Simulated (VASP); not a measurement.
A run of VASP 6.6.1 is set up as follows.

Contents of INCAR:

```
SYSTEM = BN
ALGO = Normal
EDIFF = 1E-6
ENCUT = 600
GGA = PE
GGA_COMPAT = .FALSE.
ISIF = 2
ISMEAR = 0
IVDW = 12
LASPH = .TRUE.
LCHARG = .FALSE.
LREAL = .FALSE.
LWAVE = .FALSE.
NBANDS = 16
NELM = 120
PREC = Accurate
SIGMA = 0.02
```

KPOINTS

```
k-points
0
G
  12 12 6
  0 0 0
```

POSCAR

```
BN
1.0
    2.5411688695      0.0000000000      0.0000000000
   -1.2705844347      2.2007167963      0.0000000000
    0.0000000000      0.0000000000      4.2028501446
B N
2 2
Direct
    0.3333333333      0.6666666667      0.0012361221
    0.6666666667      0.3333333333      0.5012361221
    0.3333333333      0.6666666667      0.3757638779
    0.6666666667      0.3333333333      0.8757638779
```

Potentials or basis: VASP PAW PBE potentials, release 64 (B, N).

Launch:

```bash
$ cat potpaw_PBE.64/B/POTCAR potpaw_PBE.64/N/POTCAR > POTCAR
$ mpirun -np 1 vasp_std > vasp.out
```

(1) Predict the dispersion energy per atom.

(2) Estimate the band gap on the k mesh.

(3) Estimate the pressure.

Answers

(1) -0.210 eV.

(2) 5.18 eV (least direct gap 8.31 eV).

(3) 0.2 GPa.

Run time: the PBE+D3(BJ) single point behind this (4 atoms in its input) took 50 s (wall time) on one MPI rank of Intel Xeon 8259CL. The host was shared with other jobs, which can slow a run.
